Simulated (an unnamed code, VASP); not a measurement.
# One calculation of AlCu, two programs

```
Al Cu
1.0
     3.03846    0.36533    0.36533
     0.36533    3.03846    0.36533
     0.36533    0.36533    3.03846
Al Cu
1 1
Direct
  0.00000 0.00000 0.00000
  0.50000 0.50000 0.50000
```

Alike in both runs: task single point; functional PBEsol; k mesh 18 × 18 × 18; occupations gaussian, width 0.15 eV; no spin polarisation.

|  | VASP | unnamed code |
| --- | --- | --- |
| version | VASP 6.6.1 | unnamed code |
| potentials or method | VASP PAW PBE potentials, release 64 (Al, Cu) | scalar-relativistic, plane waves, PAW |
| plane-wave cutoff (eV) | 520 | 420 |
| valence electrons in the cell | 14 | 22 |

|  | VASP | unnamed code | unnamed code less VASP |
| --- | --- | --- | --- |
| gap on the k mesh at the Fermi level (eV) | none | none | - |
| pressure (GPa) | 7.5 | 7.7 | +0.26 |
| traceless stress, the component that is largest in VASP (GPa) | -6.87 | -6.83 | +0.039 |

VASP's potentials were made for PBE, not for PBEsol. A gap of «none» marks a metal or a gap that the smearing closes. The functional is the same, so the differences come from potentials, cutoffs and numerics. VASP's potentials hold 14 valence electrons a cell and the unnamed code's 22, so a difference there can come from the potentials and not from the codes.
